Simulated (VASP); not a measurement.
# Bi2Se3 in VASP: single point with PBE+D4

Aim: the single point of Bi2Se3 with PBE+D4.

All numbers are computed with VASP 6.6.1; they aren't measurements. Logs are shortened: lines on timing, memory, paths and dates and some standing lists are left out, and cuts for length are marked.

## 1. The cell of the first run

The cell holds a slab with vacuum, 10 atoms: a = 4.143 Å, b = 4.143 Å, c = 33.159 Å, α = 90.00°, β = 90.00°, γ = 120.00°.

## 2. Single point, PBE+D4

Contents of INCAR:

```
PREC = Accurate
ENCUT = 400
EDIFF = 1E-6
ISMEAR = -1
SIGMA = 0.05
LREAL = False
LASPH = True
NELM = 120
ALGO = Normal
ISIF = 2
LWAVE = False
LCHARG = True
LDIPOL = True
IDIPOL = 3
DIPOL = 0.5 0.5 0.500
GGA = PE
IVDW = 13
LELF = True
LVHAR = True
LVACPOTAV = True
NBANDS = 59
GGA_COMPAT = False
NELMDL = -8
```

Contents of KPOINTS:

```
regular mesh
0
Gamma
  6 6 1
```

Contents of POSCAR:

```
Bi2Se3
1.0
    4.1429994340      0.0000000000      0.0000000000
   -2.0714997170      3.5879427577      0.0000000000
    0.0000000000      0.0000000000     33.1586911643
Bi Se
4 6
Direct
    0.3333333333      0.6666666667      0.2995285735
    0.3333333333      0.6666666667      0.4708677364
    1.0000000000      1.0000000000      0.5873967908
    1.0000000000      1.0000000000      0.7587359537
    0.0000000000      0.0000000000      0.2412640463
    1.0000000000      1.0000000000      0.4240891511
    0.6666666667      0.3333333333      0.3463071588
    0.6666666667      0.3333333333      0.5291322636
    0.6666666667      0.3333333333      0.7119573684
    0.3333333333      0.6666666667      0.6341753761
```

Potentials or basis: VASP PAW PBE potentials, release 64 (Bi_d, Se).

On the command line:

```console
$ cat potpaw_PBE.64/Bi_d/POTCAR potpaw_PBE.64/Se/POTCAR > POTCAR
$ mpirun -np 1 vasp_std > vasp.out
```

OUTCAR:

```text
PREC = Accurate
   ENCUT = 400
   EDIFF = 1E-6
   ISMEAR = -1
   LREAL = False
   LASPH = True
   NELM = 120
   ISIF = 2
   GGA = PE
   IVDW = 13
   NELMDL = -8

 ion  position               nearest neighbor table
   1  0.333  0.667  0.300-   7 2.85   7 2.85   7 2.85   5 3.07   5 3.07   5 3.07
   2  0.333  0.667  0.471-   6 2.85   6 2.85   6 2.85   8 3.07   8 3.07   8 3.07
   3  0.000  0.000  0.587-  10 2.85  10 2.85  10 2.85   8 3.07   8 3.07   8 3.07
   4  0.000  0.000  0.759-   9 2.85   9 2.85   9 2.85
   5  0.000  0.000  0.241-   1 3.07   1 3.07   1 3.07
   6  0.000  0.000  0.424-   2 2.85   2 2.85   2 2.85
   7  0.667  0.333  0.346-   1 2.85   1 2.85   1 2.85
   8  0.667  0.333  0.529-   2 3.07   2 3.07   3 3.07   3 3.07   3 3.07   2 3.07
   9  0.667  0.333  0.712-   4 2.85   4 2.85   4 2.85
  10  0.333  0.667  0.634-   3 2.85   3 2.85   3 2.85

  LATTYP: Found a hexagonal cell.
 ALAT       =     4.1429994340
 C/A-ratio  =     8.0035471142

  Lattice vectors:

 A1 = (   4.1429994340,   0.0000000000,   0.0000000000)
 A2 = (  -2.0714997170,   3.5879427577,   0.0000000000)
 A3 = (   0.0000000000,   0.0000000000,  33.1586911643)

Analysis of symmetry for initial positions (statically):
=====================================================================
 Subroutine PRICEL returns:
 Original cell was already a primitive cell.

 Routine SETGRP: Setting up the symmetry group for a
 hexagonal supercell.

 Subroutine GETGRP returns: Found  6 space group operations
 (whereof  6 operations were pure point group operations)
 out of a pool of 24 trial point group operations.

The static configuration has the point symmetry C_3v.

Analysis of symmetry for dynamics (positions and initial velocities):
=====================================================================
 Subroutine PRICEL returns:
 Original cell was already a primitive cell.

 Routine SETGRP: Setting up the symmetry group for a
 hexagonal supercell.

 Subroutine GETGRP returns: Found  6 space group operations
 (whereof  6 operations were pure point group operations)
 out of a pool of 24 trial point group operations.

The dynamic configuration has the point symmetry C_3v.

 Subroutine INISYM returns: Found  6 space group operations
 (whereof  6 operations are pure point group operations),
 and found     1 'primitive' translations

----------------------------------------------------------------------------------------

                                     Primitive cell

  volume of cell :     492.8988

  direct lattice vectors                    reciprocal lattice vectors
     4.142999434  0.000000000  0.000000000     0.241371020  0.139355623  0.000000000
    -2.071499717  3.587942758  0.000000000     0.000000000  0.278711247  0.000000000
     0.000000000  0.000000000 33.158691164     0.000000000  0.000000000  0.030158006

  length of vectors
     4.142999434  4.142999434 33.158691164     0.278711247  0.278711247  0.030158006

  position of ions in fractional coordinates (direct lattice)
     0.333333333  0.666666667  0.299528573
     0.333333333  0.666666667  0.470867736
     0.000000000  0.000000000  0.587396791
     0.000000000  0.000000000  0.758735954
     0.000000000  0.000000000  0.241264046
     0.000000000  0.000000000  0.424089151
     0.666666667  0.333333333  0.346307159
     0.666666667  0.333333333  0.529132264
     0.666666667  0.333333333  0.711957368
     0.333333333  0.666666667  0.634175376

  ion indices of the primitive-cell ions
   primitive index   ion index
                 1           1
                 2           2
                 3           3
                 4           4
                 5           5
                 6           6
                 7           7
                 8           8
                 9           9
                10          10

----------------------------------------------------------------------------------------

 KPOINTS: regular mesh

Automatic generation of k-mesh.
 Grid dimensions read from file:
 generate k-points for:    6    6    1

 Generating k-lattice:

  Cartesian coordinates                     Fractional coordinates (reciprocal lattice)
     0.040228503  0.023225937  0.000000000     0.166666667 -0.000000000  0.000000000
     0.000000000  0.046451874  0.000000000     0.000000000  0.166666667  0.000000000
     0.000000000  0.000000000  0.030158006     0.000000000  0.000000000  1.000000000

  Length of vectors
     0.046451874  0.046451874  0.030158006

  Shift w.r.t. Gamma in fractional coordinates (k-lattice)
     0.000000000  0.000000000  0.000000000

 Subroutine IBZKPT returns following result:
 ===========================================

 Found      7 irreducible k-points:

 Following reciprocal coordinates:
            Coordinates               Weight
  0.000000  0.000000  0.000000      1.000000
  0.166667  0.000000  0.000000      6.000000
  0.333333  0.000000  0.000000      6.000000
  0.500000  0.000000  0.000000      3.000000
  0.166667  0.166667  0.000000      6.000000
  0.333333  0.166667  0.000000     12.000000
  0.333333  0.333333  0.000000      2.000000
   k-points           NKPTS =      7   k-points in BZ     NKDIM =      7   number of bands    NBANDS=     59
   number of dos      NEDOS =    301   number of ions     NIONS =     10
   total plane-waves  NPLWV = 169344
   dimension x,y,z NGX =    28 NGY =   28 NGZ =  216
   dimension x,y,z NGXF=    56 NGYF=   56 NGZF=  432
   ions per type =               4   6
   NGX,Y,Z   is equivalent  to a cutoff of  11.24, 11.24, 10.83 a.u.
   NGXF,Y,Z  is equivalent  to a cutoff of  22.47, 22.47, 21.66 a.u.
 SYSTEM =  unknown system
   PREC   = accura    normal or accurate (medium, high low for compatibility)
   ISTART =      0    job   : 0-new  1-cont  2-samecut
   ICHARG =      2    charge: 1-file 2-atom 10-const
   ISPIN  =      1    spin polarized calculation?
   LNONCOLLINEAR =      F non collinear calculations
   LSORBIT =      F    spin-orbit coupling
   LASPH  =      T    aspherical Exc in radial PAW
   ENCUT  =  400.0 eV  29.40 Ry    5.42 a.u.   6.76  6.76 54.07*2*pi/ulx,y,z
   NELM   =    120;   NELMIN=  2; NELMDL= -8     # of ELM steps
   EDIFF  = 0.1E-05   stopping-criterion for ELM
   LREAL  =      F    real-space projection
   EDIFFG = 0.1E-04   stopping-criterion for IOM
   NSW    =      0    number of steps for IOM
   IBRION =     -1    ionic relax: 0-MD 1-quasi-New 2-CG
   NFREE  =      0    steps in history (QN), initial steepest desc. (CG)
   ISIF   =      2    stress and relaxation
   ISYM   =      2    0-nonsym 1-usesym 2-fastsym
   POTIM  = 0.5000    time-step for ionic-motion
   TEBEG  =    0.0;   TEEND  =   0.0 temperature during run
   PSTRESS=    0.0 pullay stress
   NELECT =      96.0000    total number of electrons
   NUPDOWN=      -1.0000    fix difference up-down
   EMIN   =  10.00;   EMAX   =-10.00  energy-range for DOS
   EFERMI =   0.00;   METHOD = LEGACY
   ISMEAR =    -1;   SIGMA  =   0.05  broadening in eV -4-tet -1-fermi 0-gaus
   EFERMI_NEDOS =   21; number of points for ismear=-14 and -15
   IALGO  =     38    algorithm
   IMIX   =      4    mixing-type and parameters
     AMIX     =   0.40;   BMIX     =  1.00
     AMIX_MAG =   1.60;   BMIX_MAG =  1.00
  volume/ion in A,a.u.               =      49.29       332.62
  Fermi-wavevector in a.u.,A,eV,Ry     =   0.948956  1.793266 12.252279  0.900517
  Thomas-Fermi vector in A             =   2.077193
   LORBIT       =      0    0 simple, 1 ext, 2 COOP (PROOUT), +10 PAW based schemes
   GGA     = PE    functional components
   LHFCALC =     F    Hartree Fock is set to
   AEXX    =    0.0000 exact exchange contribution
   IVDW    =    13    specifies the selected vdW correction
   LEPSILON=     F    determine dielectric tensor
   LRPA    =     F    only Hartree local field effects (RPA)
 non-spin polarized calculation
  energy-cutoff  :      400.00
  volume of cell :      492.90
 maximum number of plane-waves:      8989
 NGX is ok and might be reduce to    28

 dipolmoment           0.000000      0.000000      0.032104 electrons x Angstroem

 number of electron      95.9999992 magnetization

 dipolmoment           0.000000      0.000000     -0.224709 electrons x Angstroem

 Free energy of the ion-electron system (eV)
  ---------------------------------------------------
  ext. energy  EPLUGINS =         0.00000000
  ---------------------------------------------------
  free energy    TOTEN  =       -38.27638510 eV

  energy without entropy =      -38.21635816  energy(sigma->0) =      -38.24637163

 E-fermi :   0.8017     XC(G=0):  -6.0097

 val. band max:        0.7901535172   @ k =   0.0000   0.0000   0.0000
 cond. band min:       0.9058161554   @ k =   0.1667   0.1667   0.0000
 fundamental gap:      0.1156626383
 Fermi energy:         0.8017350784

 k-point     1 :       0.0000    0.0000    0.0000
  band No.  band energies     occupation
      1     -22.9398      2.00000
      2     -22.9398      2.00000
      3     -22.8662      2.00000
      4     -22.8662      2.00000
      5     -22.8534      2.00000
      6     -22.6111      2.00000
[... 51 lines left out ...]
     58       3.1201      0.00000
     59       3.5854      0.00000

 k-point     2 :       0.1667    0.0000    0.0000
  band No.  band energies     occupation
      1     -22.9415      2.00000
      2     -22.9333      2.00000
      3     -22.8703      2.00000
      4     -22.8670      2.00000
      5     -22.8495      2.00000
      6     -22.6140      2.00000
[... 299 lines left out ...]
     58       4.5943      0.00000
     59       4.7940      0.00000

 k-point     7 :       0.3333    0.3333    0.0000
  band No.  band energies     occupation
      1     -22.9357      2.00000
      2     -22.9232      2.00000
      3     -22.8782      2.00000
      4     -22.8746      2.00000
      5     -22.8368      2.00000
      6     -22.6130      2.00000
[... 51 lines left out ...]
     58       4.9294      0.00000
     59       5.0084      0.00000

------------------------ aborting loop because EDIFF is reached ----------------------------------------

  DFT-D4 for vdW energy calculation

  Edisp (eV):   -3.85176

  FORCE on cell =-STRESS in cart. coord.  units (eV):
  Direction    XX          YY          ZZ          XY          YZ          ZX
  --------------------------------------------------------------------------------------
  -------------------------------------------------------------------------------------
  Total      -2.71823    -2.71823    -2.29130    -0.00000     0.00000    -0.00000
  in kB      -8.83565    -8.83565    -7.44791    -0.00000     0.00000    -0.00000
  external pressure =       -8.37 kB  Pullay stress =        0.00 kB

 VOLUME and BASIS-vectors are now :
 -----------------------------------------------------------------------------
  energy-cutoff  :      400.00
  volume of cell :      492.90
      direct lattice vectors                 reciprocal lattice vectors
     4.142999434  0.000000000  0.000000000     0.241371020  0.139355623  0.000000000
    -2.071499717  3.587942758  0.000000000     0.000000000  0.278711247  0.000000000
     0.000000000  0.000000000 33.158691164     0.000000000  0.000000000  0.030158006

 POSITION                                       TOTAL-FORCE (eV/Angst)
 -----------------------------------------------------------------------------------
     -0.00000      2.39196      9.93198         0.000000     -0.000000     -1.761710
     -0.00000      2.39196     15.61336         0.000000      0.000000      0.012672
      0.00000      0.00000     19.47731         0.000000     -0.000000     -0.510869
      0.00000      0.00000     25.15869         0.000000     -0.000000     -0.577933
      0.00000      0.00000      8.00000         0.000000      0.000000      1.078051
      0.00000      0.00000     14.06224        -0.000000      0.000000     -0.184087
      2.07150      1.19598     11.48309        -0.000000      0.000000      0.763901
      2.07150      1.19598     17.54533         0.000000      0.000000      0.326781
      2.07150      1.19598     23.60757         0.000000      0.000000      0.476057
     -0.00000      2.39196     21.02843         0.000000      0.000000      0.377136
 -----------------------------------------------------------------------------------
    total drift:                               -0.000001      0.000000      0.001204

  FREE ENERGIE OF THE ION-ELECTRON SYSTEM (eV)
  ---------------------------------------------------
  free  energy   TOTEN  =       -42.1281480691 eV

  energy  without entropy=      -42.0681211257  energy(sigma->0) =      -42.09813460

 vacuum level on the upper side and lower side of the slab         4.395         7.132
```

It took 8 min on 1 thread of Intel Xeon 8481C, shared host; peak memory 0.48 GiB.

Results:

- Free energy: -42.1281 eV
- Largest force: 1.762 eV/Å
- Band gap on the k mesh: zero (bands 48 and 49 overlap by 0.25 eV)
- Dispersion energy per atom: -0.385 eV

Forces on the atoms (eV/Å):
```
Bi   0.000  0.000 -1.762
Bi   0.000  0.000  0.013
Bi   0.000  0.000 -0.511
Bi   0.000  0.000 -0.578
Se   0.000  0.000  1.078
Se   0.000  0.000 -0.184
Se   0.000  0.000  0.764
Se   0.000  0.000  0.327
Se   0.000  0.000  0.476
Se   0.000  0.000  0.377
```

Caveat: spin-orbit coupling is left out, which moves the levels of the heavy elements.

The gap in the log of VASP goes by the Fermi energy; the results here count the filled bands.